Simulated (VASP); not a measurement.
A run of VASP 6.6.1:

File INCAR:

```
SYSTEM = SbPt
PREC = Accurate
ENCUT = 500
EDIFF = 1E-7
ISMEAR = -1
SIGMA = 0.1
LREAL = .FALSE.
LASPH = .TRUE.
NELM = 120
ALGO = Normal
ISIF = 3
LWAVE = .FALSE.
LCHARG = .FALSE.
GGA = PE
IBRION = 2
NSW = 60
EDIFFG = -0.01
GGA_COMPAT = .FALSE.
NELMIN = 4
```

Contents of KPOINTS:

```
regular mesh
0
G
  5 5 5
  0 0 0
```

Contents of POSCAR:

```
SbPt
1.0
    0.0000000000      2.9005740000      2.9005740000
    2.9005740000      0.0000000000      2.9005740000
    2.9005740000      2.9005740000      0.0000000000
Pt Sb
1 1
Direct
    0.0000000000      0.0000000000      0.0000000000
    0.5000000000      0.5000000000      0.5000000000
```

Potentials or basis: VASP PAW PBE potentials, release 64 (Pt, Sb).

Launch:

```bash
$ cat potpaw_PBE.64/Pt/POTCAR potpaw_PBE.64/Sb/POTCAR > POTCAR
$ mpirun -np 1 vasp_std > vasp.out
```

Hardware: 1 thread of Intel(R) Xeon(R) Processor (Emerald Rapids), with other jobs on the host.

Q: How long does it take, and how much memory?

A: Wall time 41 s on 1 thread of Intel(R) Xeon(R) Processor (Emerald Rapids), on a shared host, peak memory 0.18 GiB. Counts: scf iterations 42, k points 10, ion steps 4.
